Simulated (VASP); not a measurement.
# Sn (Fd-3m) in VASP: notebook, part 2 of 2

VASP 6.6.1. Earlier steps stand in the parts before.

## (3) Single point, PBEsol

This run uses another cell than the first one, of 33.80 Å³/atom.

INCAR reads:

```
SYSTEM = Sn
PREC = Accurate ; ENCUT = 500
EDIFF = 1E-6 ; ISMEAR = -1
SIGMA = 0.05 ; LREAL = .FALSE.
LASPH = .TRUE. ; NELM = 120
ALGO = Normal ; ISIF = 2
LWAVE = .FALSE. ; LCHARG = .TRUE.
GGA = PS ; LELF = .TRUE.
LVHAR = .TRUE. ; NBANDS = 21
GGA_COMPAT = .FALSE.
```

KPOINTS reads:

```
regular mesh
0
G
  9 9 9
  0 0 0
```

POSCAR reads:

```
Sn
1.0
    0.0000000000      3.2333428000      3.2333428000
    3.2333428000      0.0000000000      3.2333428000
    3.2333428000      3.2333428000      0.0000000000
Sn
2
Direct
    0.0000000000      0.0000000000      0.0000000000
    0.2500000000      0.2500000000      0.2500000000
```

Potentials or basis: VASP PAW PBE potentials, release 64 (Sn_d).

Run with:

```bash
$ cat potpaw_PBE.64/Sn_d/POTCAR > POTCAR
$ mpirun -np 1 vasp_std > vasp.out
```

OUTCAR:

```text
SYSTEM = Sn
   PREC = Accurate
   ENCUT = 500
   EDIFF = 1E-6
   ISMEAR = -1
   LREAL = .FALSE.
   LASPH = .TRUE.
   NELM = 120
   ISIF = 2
   GGA = PS

 ion  position               nearest neighbor table
   1  0.000  0.000  0.000-   2 2.80   2 2.80   2 2.80   2 2.80
   2  0.250  0.250  0.250-   1 2.80   1 2.80   1 2.80   1 2.80

  LATTYP: Found a face centered cubic cell.
 ALAT       =     6.4666856000

  Lattice vectors:

 A1 = (   0.0000000000,   3.2333428000,   3.2333428000)
 A2 = (   3.2333428000,   0.0000000000,   3.2333428000)
 A3 = (   3.2333428000,   3.2333428000,   0.0000000000)

Analysis of symmetry for initial positions (statically):
=====================================================================
 Subroutine PRICEL returns:
 Original cell was already a primitive cell.

 Routine SETGRP: Setting up the symmetry group for a
 face centered cubic supercell.

 Subroutine GETGRP returns: Found 48 space group operations
 (whereof 24 operations were pure point group operations)
 out of a pool of 48 trial point group operations.

The static configuration has the point symmetry T_d .
 The point group associated with its full space group is O_h .

Analysis of symmetry for dynamics (positions and initial velocities):
=====================================================================
 Subroutine PRICEL returns:
 Original cell was already a primitive cell.

 Routine SETGRP: Setting up the symmetry group for a
 face centered cubic supercell.

 Subroutine GETGRP returns: Found 48 space group operations
 (whereof 24 operations were pure point group operations)
 out of a pool of 48 trial point group operations.

The dynamic configuration has the point symmetry T_d .
 The point group associated with its full space group is O_h .

 Subroutine INISYM returns: Found 48 space group operations
[... 110 lines left out ...]
   EMIN   =  10.00;   EMAX   =-10.00  energy-range for DOS
   EFERMI =   0.00;   METHOD = LEGACY
   ISMEAR =    -1;   SIGMA  =   0.05  broadening in eV -4-tet -1-fermi 0-gaus
   EFERMI_NEDOS =   21; number of points for ismear=-14 and -15
   IALGO  =     38    algorithm
   IMIX   =      4    mixing-type and parameters
     AMIX     =   0.40;   BMIX     =  1.00
     AMIX_MAG =   1.60;   BMIX_MAG =  1.00
  volume/ion in A,a.u.               =      33.80       228.11
  Fermi-wavevector in a.u.,A,eV,Ry     =   1.220298  2.306028 20.260793  1.489126
  Thomas-Fermi vector in A             =   2.355520
   LORBIT       =      0    0 simple, 1 ext, 2 COOP (PROOUT), +10 PAW based schemes
   GGA     = PS    functional components
   LHFCALC =     F    Hartree Fock is set to
   AEXX    =    0.0000 exact exchange contribution
   IVDW    =     0    specifies the selected vdW correction
   LEPSILON=     F    determine dielectric tensor
   LRPA    =     F    only Hartree local field effects (RPA)
 non-spin polarized calculation
  energy-cutoff  :      500.00
  volume of cell :       67.61
 maximum number of plane-waves:      1759
 NGX is ok and might be reduce to    36

 number of electron      28.0000008 magnetization

 Free energy of the ion-electron system (eV)
  ---------------------------------------------------
  ext. energy  EPLUGINS =         0.00000000
  ---------------------------------------------------
  free energy    TOTEN  =        -8.45106492 eV

  energy without entropy =       -8.44906339  energy(sigma->0) =       -8.45006415

 E-fermi :   5.5668     XC(G=0):  -9.1119

 val. band max:        5.4495564573   @ k =   0.1111   0.0000   0.0000
 cond. band min:       5.5801125954   @ k =   0.4444   0.0000   0.0000
 fundamental gap:      0.1305561381
 Fermi energy:         5.5667978446

 k-point     1 :       0.0000    0.0000    0.0000
  band No.  band energies     occupation
      1     -16.0186      2.00000
      2     -16.0186      2.00000
      3     -16.0186      2.00000
      4     -15.9566      2.00000
      5     -15.9566      2.00000
      6     -15.6360      2.00000
[... 565 lines left out ...]
     20      15.4887      0.00000
     21      15.8191      0.00000

 [... further k-points ...]

------------------------ aborting loop because EDIFF is reached ----------------------------------------

  FORCE on cell =-STRESS in cart. coord.  units (eV):
  Direction    XX          YY          ZZ          XY          YZ          ZX
  --------------------------------------------------------------------------------------
  -------------------------------------------------------------------------------------
  Total        0.6167910      0.6167910      0.6167910      0.0000000      0.0000000      0.0000000
  in kB       14.6171718     14.6171718     14.6171718      0.0000000      0.0000000      0.0000000
  external PRESSURE =      14.6171718 kB  Pullay stress =       0.0000000 kB

 VOLUME and BASIS-vectors are now :
 -----------------------------------------------------------------------------
  energy-cutoff  :      500.00
  volume of cell :       67.61
      direct lattice vectors                 reciprocal lattice vectors
     0.000000000  3.233342800  3.233342800    -0.154638723  0.154638723  0.154638723
     3.233342800  0.000000000  3.233342800     0.154638723 -0.154638723  0.154638723
     3.233342800  3.233342800  0.000000000     0.154638723  0.154638723 -0.154638723

 POSITION                                       TOTAL-FORCE (eV/Angst)
 -----------------------------------------------------------------------------------
      0.00000      0.00000      0.00000         0.000000     -0.000000     -0.000000
      1.61667      1.61667      1.61667        -0.000000      0.000000      0.000000
 -----------------------------------------------------------------------------------
    total drift:                                0.000000      0.000000      0.000000

  FREE ENERGIE OF THE ION-ELECTRON SYSTEM (eV)
  ---------------------------------------------------
  free  energy   TOTEN  =        -8.4510649203 eV

  energy  without entropy=       -8.4490633856  energy(sigma->0) =       -8.45006415
```

OSZICAR:

```text
N       E                     dE             d eps       ncg     rms          rms(c)
DAV:   1     0.220397226966E+03    0.22040E+03   -0.14116E+04  1475   0.187E+03
DAV:   2     0.152629358472E+02   -0.20513E+03   -0.20058E+03  1480   0.432E+02
DAV:   3    -0.777014388942E+01   -0.23033E+02   -0.22909E+02  1730   0.138E+02
DAV:   4    -0.852857134815E+01   -0.75843E+00   -0.75808E+00  1650   0.278E+01
DAV:   5    -0.856001738067E+01   -0.31446E-01   -0.31446E-01  2213   0.523E+00    0.333E+00
DAV:   6    -0.848553163883E+01    0.74486E-01   -0.42084E-02  1980   0.272E+00    0.189E+00
DAV:   7    -0.844979926863E+01    0.35732E-01   -0.54846E-02  1771   0.254E+00    0.166E-01
DAV:   8    -0.845078884316E+01   -0.98957E-03   -0.71505E-03  1630   0.968E-01    0.560E-02
DAV:   9    -0.845106009990E+01   -0.27126E-03   -0.38291E-04  1770   0.144E-01    0.102E-02
DAV:  10    -0.845106336651E+01   -0.32666E-05   -0.15709E-05  1790   0.331E-02    0.531E-03
DAV:  11    -0.845106502146E+01   -0.16549E-05   -0.35349E-06  1360   0.113E-02    0.726E-04
DAV:  12    -0.845106492032E+01    0.10114E-06   -0.21033E-07   985   0.653E-03
   1 F= -.84510649E+01 E0= -.84500642E+01  d E =-.200153E-02
```

stdout:

```text
POSCAR found type information on POSCAR Sn
 POSCAR found :  1 types and       2 ions
 scaLAPACK will be used
 -----------------------------------------------------------------------------
|                                                                             |
|                                                                             |
|     You enforced a specific xc type in the INCAR file but a different       |
|     I HOPE YOU KNOW WHAT YOU ARE DOING!                                     |
|                                                                             |
 -----------------------------------------------------------------------------

 LDA part: xc-table for (Slater+PW92), standard interpolation
 POSCAR, INCAR and KPOINTS ok, starting setup
 FFT: planning ... GRIDC
 FFT: planning ... GRID_SOFT
 FFT: planning ... GRID
 WAVECAR not read
 entering main loop
```

Wall time 32 s (1 thread of Intel Xeon 8481C, shared host); peak memory 0.21 GiB.

Results:

- Free energy: -8.4511 eV
- Pressure: 1.5 GPa
- Band gap on the k mesh: zero (bands 14 and 15 overlap by 0.11 eV)

Levels at points of the mesh, in eV from the Fermi level:
```csv
k point,band 10,band 11,band 12,band 13,band 14,band 15,band 16,band 17,band 18,band 19
"(0.00, 0.00, 0.00)",-21.19,-10.67,-0.58,0.12,0.12,0.12,2.19,2.19,2.19,4.90
```

Caveat: the PAW data sets were made with another functional, which shifts forces and pressure a little; spin-orbit coupling is left out, which moves the levels of the heavy elements.

The gap in the log of VASP goes by the Fermi energy; the results here count the filled bands.